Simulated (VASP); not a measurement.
# Al25Cu (a cell with a defect) in VASP: single point with LDA

Aim: the single point of Al25Cu (a cell with a defect) with LDA.

Everything below comes from runs of VASP 6.6.1. Logs are shortened: lines on timing, memory, paths and dates and some standing lists are left out, and cuts for length are marked.

**1. The cell of the first run**

The cell holds a defect, 26 atoms: a = 8.449 Å, b = 8.449 Å, c = 8.449 Å, α = 60.00°, β = 60.00°, γ = 60.00°.

**2. Single point, LDA**

The input, INCAR:

```
SYSTEM = Al25Cu
  ALGO = Normal
  EDIFF = 1E-6
  ENCUT = 520
  GGA = CA
  GGA_COMPAT = .False.
  ISIF = 2
  ISMEAR = 1
  LASPH = .True.
  LCHARG = .False.
  LREAL = .False.
  LWAVE = .False.
  NBANDS = 62
  NELM = 120
  PREC = Accurate
  SIGMA = 0.1
```

The input, KPOINTS:

```
k-points
0
Gamma
  4 4 4
  0 0 0
```

The input, POSCAR:

```
Al25Cu
1.0
    0.0000000000      5.9741154259      5.9741154259
    5.9741154259      0.0000000000      5.9741154259
    5.9741154259      5.9741154259      0.0000000000
Cu Al
1 25
Direct
    0.0000000000      0.0000000000      0.3484475853
    0.0000000000      0.0000000000      0.6683051469
   -0.0032419411      0.3179741690      0.0088411404
   -0.0017576492      0.3300809588      0.3335034326
   -0.0010286084      0.3334939146      0.6676202150
    0.0010286084      0.6665060854      0.0000855212
    0.0032419411      0.6820258310      0.3235733683
    0.0017576492      0.6699190412      0.6618267421
    0.3179741690     -0.0032419411      0.0088411404
    0.3300809588     -0.0017576492      0.3335034326
    0.3334939146     -0.0010286084      0.6676202150
    0.3330459788      0.3330459788     -0.0029965165
    0.3339917504      0.3339917504      0.3330923905
    0.3319737058      0.3319737058      0.6685724591
    0.3329601070      0.6670398930     -0.0026178684
    0.3304560478      0.6695439522      0.3349425991
    0.3364123708      0.6635876292      0.6661687154
    0.6665060854      0.0010286084      0.0000855212
    0.6820258310      0.0032419411      0.3235733683
    0.6699190412      0.0017576492      0.6618267421
    0.6670398930      0.3329601070     -0.0026178684
    0.6695439522      0.3304560478      0.3349425991
    0.6635876292      0.3364123708      0.6661687154
    0.6660082496      0.6660082496      0.0010758914
    0.6680262942      0.6680262942      0.3325198708
    0.6669540212      0.6669540212      0.6630954411
```

Potentials or basis: VASP PAW LDA potentials, release 64 (Cu, Al).

The run is started by

```sh
$ cat potpaw_LDA.64/Cu/POTCAR potpaw_LDA.64/Al/POTCAR > POTCAR
$ mpirun -np 1 vasp_std > vasp.out
```

OUTCAR:

```text
SYSTEM = Al25Cu
   EDIFF = 1E-6
   ENCUT = 520
   GGA = CA
   ISIF = 2
   ISMEAR = 1
   LASPH = .True.
   LREAL = .False.
   NELM = 120
   PREC = Accurate

 ion  position               nearest neighbor table
   1  0.000  0.000  0.348-   2 2.70   8 2.72  20 2.72  10 2.72   4 2.72   9 2.78   7 2.78  19 2.78
                             3 2.78  16 2.79  22 2.79
   2  0.000  0.000  0.668-   1 2.70   4 2.81  10 2.81   8 2.81  20 2.81   6 2.81  11 2.81  18 2.81
                             5 2.81  17 2.84  23 2.84
   3  0.997  0.318  0.009-   9 2.71  22 2.76  21 2.77   1 2.78   4 2.80   5 2.81  14 2.86  12 2.86
                            24 2.87   6 2.93   8 2.95
   4  0.998  0.330  0.334-   1 2.72  22 2.77   3 2.80  10 2.80   2 2.81  23 2.82  25 2.82   6 2.83
                            12 2.84   5 2.84  13 2.85   7 2.95
   5  0.999  0.333  0.668-  21 2.80   2 2.81   3 2.81  14 2.81  26 2.81  11 2.83  23 2.83  13 2.83
                             8 2.83   4 2.84   7 2.93
   6  0.001  0.667  0.000-  15 2.80   2 2.81   7 2.81  25 2.81  12 2.81  18 2.83  17 2.83  24 2.83
                             4 2.83   8 2.84   3 2.93
   7  0.003  0.682  0.324-  19 2.71  16 2.76  15 2.77   1 2.78   8 2.80   6 2.81  25 2.86  26 2.86
                            13 2.87   5 2.93   4 2.95
   8  0.002  0.670  0.662-   1 2.72  16 2.77   7 2.80  20 2.80   2 2.81  17 2.82  14 2.82   5 2.83
                            26 2.84   6 2.84  24 2.85   3 2.95
   9  0.318  0.997  0.009-   3 2.71  16 2.76  15 2.77   1 2.78  10 2.80  11 2.81  14 2.86  12 2.86
[... 21 lines left out ...]
  20  0.670  0.002  0.662-   1 2.72  22 2.77  19 2.80   8 2.80   2 2.81  23 2.82  14 2.82  11 2.83
                            26 2.84  18 2.84  24 2.85   9 2.95
  21  0.667  0.333  0.997-   3 2.77  19 2.77  18 2.80   5 2.80  23 2.80  15 2.82  12 2.82  26 2.82
                            13 2.83  24 2.83  22 2.85
  22  0.670  0.330  0.335-   3 2.76  19 2.76  20 2.77   4 2.77   1 2.79  23 2.80  24 2.83  13 2.83
                            14 2.84  25 2.84  21 2.85  16 2.86
  23  0.664  0.336  0.666-  17 2.76  26 2.79  12 2.79  21 2.80  22 2.80  25 2.81  14 2.81   4 2.82
                            20 2.82  18 2.83   5 2.83   2 2.84
  24  0.666  0.666  0.001-  25 2.82  21 2.83  15 2.83  22 2.83  16 2.83  18 2.83   6 2.83  26 2.85
                             8 2.85  20 2.85   3 2.87   9 2.87
  25  0.668  0.668  0.333-  26 2.78  23 2.81  17 2.81   6 2.81  18 2.81  24 2.82  10 2.82   4 2.82
                            22 2.84  16 2.84   7 2.86  19 2.86
  26  0.667  0.667  0.663-  25 2.78  23 2.79  17 2.79  11 2.81   5 2.81  15 2.82  21 2.82  20 2.84
                             8 2.84  24 2.85  19 2.86   7 2.86

  LATTYP: Found a face centered cubic cell.
 ALAT       =    11.9482308518

  Lattice vectors:

 A1 = (   0.0000000000,   5.9741154259,   5.9741154259)
 A2 = (   5.9741154259,   0.0000000000,   5.9741154259)
 A3 = (   5.9741154259,   5.9741154259,   0.0000000000)

Analysis of symmetry for initial positions (statically):
=====================================================================
 Subroutine PRICEL returns:
 Original cell was already a primitive cell.

 Routine SETGRP: Setting up the symmetry group for a
 face centered cubic supercell.

 Subroutine GETGRP returns: Found  4 space group operations
 (whereof  4 operations were pure point group operations)
 out of a pool of 48 trial point group operations.

The static configuration has the point symmetry C_2v.

Analysis of symmetry for dynamics (positions and initial velocities):
=====================================================================
 Subroutine PRICEL returns:
 Original cell was already a primitive cell.

 Routine SETGRP: Setting up the symmetry group for a
 face centered cubic supercell.

 Subroutine GETGRP returns: Found  4 space group operations
 (whereof  4 operations were pure point group operations)
 out of a pool of 48 trial point group operations.

The dynamic configuration has the point symmetry C_2v.

 Subroutine INISYM returns: Found  4 space group operations
 (whereof  4 operations are pure point group operations),
 and found     1 'primitive' translations

----------------------------------------------------------------------------------------

                                     Primitive cell

  volume of cell :     426.4330

  direct lattice vectors                    reciprocal lattice vectors
     0.000000000  5.974115426  5.974115426    -0.083694399  0.083694399  0.083694399
[... 67 lines left out ...]
Automatic generation of k-mesh.
 Grid dimensions read from file:
 generate k-points for:    4    4    4

 Generating k-lattice:

  Cartesian coordinates                     Fractional coordinates (reciprocal lattice)
    -0.020923600  0.020923600  0.020923600     0.250000000  0.000000000  0.000000000
     0.020923600 -0.020923600  0.020923600     0.000000000  0.250000000  0.000000000
     0.020923600  0.020923600 -0.020923600     0.000000000  0.000000000  0.250000000

  Length of vectors
     0.036240738  0.036240738  0.036240738

  Shift w.r.t. Gamma in fractional coordinates (k-lattice)
     0.000000000  0.000000000  0.000000000

 Subroutine IBZKPT returns following result:
 ===========================================

 Found     18 irreducible k-points:

 Following reciprocal coordinates:
            Coordinates               Weight
  0.000000  0.000000  0.000000      1.000000
  0.250000  0.000000  0.000000      4.000000
  0.000000  0.000000  0.250000      4.000000
  0.500000  0.000000  0.000000      2.000000
  0.000000  0.000000  0.500000      2.000000
  0.250000  0.250000  0.000000      2.000000
[... 10 lines left out ...]
 -0.250000  0.500000  0.250000      4.000000
  0.250000 -0.250000  0.500000      2.000000
   k-points           NKPTS =     18   k-points in BZ     NKDIM =     18   number of bands    NBANDS=     62
   number of dos      NEDOS =    301   number of ions     NIONS =     26
   total plane-waves  NPLWV = 262144
   dimension x,y,z NGX =    64 NGY =   64 NGZ =   64
   dimension x,y,z NGXF=   128 NGYF=  128 NGZF=  128
   ions per type =               1  25
   NGX,Y,Z   is equivalent  to a cutoff of  12.59, 12.59, 12.59 a.u.
   NGXF,Y,Z  is equivalent  to a cutoff of  25.19, 25.19, 25.19 a.u.
 SYSTEM =  Al25Cu
   PREC   = accura    normal or accurate (medium, high low for compatibility)
   ISTART =      0    job   : 0-new  1-cont  2-samecut
   ICHARG =      2    charge: 1-file 2-atom 10-const
   ISPIN  =      1    spin polarized calculation?
   LNONCOLLINEAR =      F non collinear calculations
   LSORBIT =      F    spin-orbit coupling
   LASPH  =      T    aspherical Exc in radial PAW
   ENCUT  =  520.0 eV  38.22 Ry    6.18 a.u.  15.71 15.71 15.71*2*pi/ulx,y,z
   NELM   =    120;   NELMIN=  2; NELMDL= -5     # of ELM steps
   EDIFF  = 0.1E-05   stopping-criterion for ELM
   LREAL  =      F    real-space projection
   EDIFFG = 0.1E-04   stopping-criterion for IOM
   NSW    =      0    number of steps for IOM
   IBRION =     -1    ionic relax: 0-MD 1-quasi-New 2-CG
   NFREE  =      0    steps in history (QN), initial steepest desc. (CG)
   ISIF   =      2    stress and relaxation
   ISYM   =      2    0-nonsym 1-usesym 2-fastsym
   POTIM  = 0.5000    time-step for ionic-motion
   TEBEG  =    0.0;   TEEND  =   0.0 temperature during run
   PSTRESS=    0.0 pullay stress
   NELECT =      86.0000    total number of electrons
   NUPDOWN=      -1.0000    fix difference up-down
   EMIN   =  10.00;   EMAX   =-10.00  energy-range for DOS
   EFERMI =   0.00;   METHOD = LEGACY
   ISMEAR =     1;   SIGMA  =   0.10  broadening in eV -4-tet -1-fermi 0-gaus
   EFERMI_NEDOS =   21; number of points for ismear=-14 and -15
   IALGO  =     38    algorithm
   IMIX   =      4    mixing-type and parameters
     AMIX     =   0.40;   BMIX     =  1.00
     AMIX_MAG =   1.60;   BMIX_MAG =  1.00
  volume/ion in A,a.u.               =      16.40       110.68
  Fermi-wavevector in a.u.,A,eV,Ry     =   0.960043  1.814218 12.540254  0.921683
  Thomas-Fermi vector in A             =   2.089293
   LORBIT       =      0    0 simple, 1 ext, 2 COOP (PROOUT), +10 PAW based schemes
   GGA     = CA    functional components
   LHFCALC =     F    Hartree Fock is set to
   AEXX    =    0.0000 exact exchange contribution
   IVDW    =     0    specifies the selected vdW correction
   LEPSILON=     F    determine dielectric tensor
   LRPA    =     F    only Hartree local field effects (RPA)
 non-spin polarized calculation
 Methfessel and Paxton  Order N= 1 SIGMA  =   0.10
  energy-cutoff  :      520.00
  volume of cell :      426.43
 maximum number of plane-waves:     11575
 NGX is ok and might be reduce to    64
   NGX = 31   NGY = 31   NGZ = 31

 number of electron      86.0000000 magnetization

 Free energy of the ion-electron system (eV)
  ---------------------------------------------------
  ext. energy  EPLUGINS =         0.00000000
  ---------------------------------------------------
  free energy    TOTEN  =      -108.68349373 eV

  energy without entropy =     -108.66681040  energy(sigma->0) =     -108.67793262

 E-fermi :   7.6778     XC(G=0): -10.3705

 val. band max:        7.6745404655   @ k =   0.2500   0.0000   0.5000
 cond. band min:       7.6843693871   @ k =   0.0000   0.2500   0.2500
 fundamental gap:      0.0098289216
 Fermi energy:         7.6778450874

 k-point     1 :       0.0000    0.0000    0.0000
  band No.  band energies     occupation
      1      -3.4303      2.00000
      2      -0.5099      2.00000
      3      -0.4769      2.00000
      4      -0.4568      2.00000
      5      -0.4381      2.00000
      6      -0.4355      2.00000
[... 1033 lines left out ...]
     54       9.7426      0.00000
     55       9.8448      0.00000
 [bands above 55 left out]

------------------------ aborting loop because EDIFF is reached ----------------------------------------

  FORCE on cell =-STRESS in cart. coord.  units (eV):
  Direction    XX          YY          ZZ          XY          YZ          ZX
  --------------------------------------------------------------------------------------
  -------------------------------------------------------------------------------------
  Total       -4.4782814     -4.4782814     -6.4822482      0.1613243      0.0000000      0.0000000
  in kB      -16.8256223    -16.8256223    -24.3548475      0.6061212      0.0000000      0.0000000
  external PRESSURE =     -19.3353640 kB  Pullay stress =       0.0000000 kB

 VOLUME and BASIS-vectors are now :
 -----------------------------------------------------------------------------
  energy-cutoff  :      520.00
  volume of cell :      426.43
      direct lattice vectors                 reciprocal lattice vectors
     0.000000000  5.974115426  5.974115426    -0.083694399  0.083694399  0.083694399
     5.974115426  0.000000000  5.974115426     0.083694399 -0.083694399  0.083694399
     5.974115426  5.974115426  0.000000000     0.083694399  0.083694399 -0.083694399

 POSITION                                       TOTAL-FORCE (eV/Angst)
 -----------------------------------------------------------------------------------
      2.08167      2.08167      0.00000        -0.004708     -0.004708     -0.000000
      3.99253      3.99253      0.00000         0.008452      0.008452     -0.000000
      1.95243      6.00757      7.85436         0.001669     -0.006546      0.007133
      3.96433      7.95600      7.93556         0.003242      0.000332      0.004733
      5.98077      9.95641      7.96030        -0.000359     -0.000319     -0.000600
      3.98230      0.00666      3.98793        -0.000319     -0.000359      0.000600
[... 18 lines left out ...]
      5.97738      5.97738      7.98173         0.001483      0.001483     -0.000872
      7.94587      7.94587      7.96892        -0.000351     -0.000351      0.000746
 -----------------------------------------------------------------------------------
    total drift:                                0.000415      0.000415      0.000007

  FREE ENERGIE OF THE ION-ELECTRON SYSTEM (eV)
  ---------------------------------------------------
  free  energy   TOTEN  =      -108.6834937333 eV

  energy  without entropy=     -108.6668104021  energy(sigma->0) =     -108.67793262
```

It took 33 min on 1 thread of Oxide Virtual Turin-like, shared host; peak memory 0.59 GiB.

Results:

| Item | Value |
| --- | --- |
| Free energy | -108.6835 eV |
| Pressure | -1.9 GPa |
| Largest force | 0.012 eV/Å |
| Band gap on the k mesh | zero (bands 43 and 44 overlap by 0.70 eV) |

Forces on the atoms (eV/Å):
```
Cu  -0.005 -0.005  0.000
Al   0.008  0.008  0.000
Al   0.002 -0.007  0.007
Al   0.003  0.000  0.005
Al   0.000  0.000 -0.001
Al   0.000  0.000  0.001
Al  -0.007  0.002 -0.007
Al   0.000  0.003 -0.005
Al  -0.007  0.002  0.007
Al   0.000  0.003  0.005
Al   0.000  0.000 -0.001
Al   0.000  0.000 -0.001
Al  -0.001 -0.001  0.000
Al   0.001  0.001  0.001
Al   0.003 -0.001  0.000
Al  -0.005  0.001  0.000
Al   0.003 -0.001  0.000
Al   0.000  0.000  0.001
Al   0.002 -0.007 -0.007
Al   0.003  0.000 -0.005
Al  -0.001  0.003  0.000
Al   0.001 -0.005  0.000
Al  -0.001  0.003  0.000
Al  -0.001 -0.001  0.000
Al   0.001  0.001 -0.001
Al   0.000  0.000  0.001
```
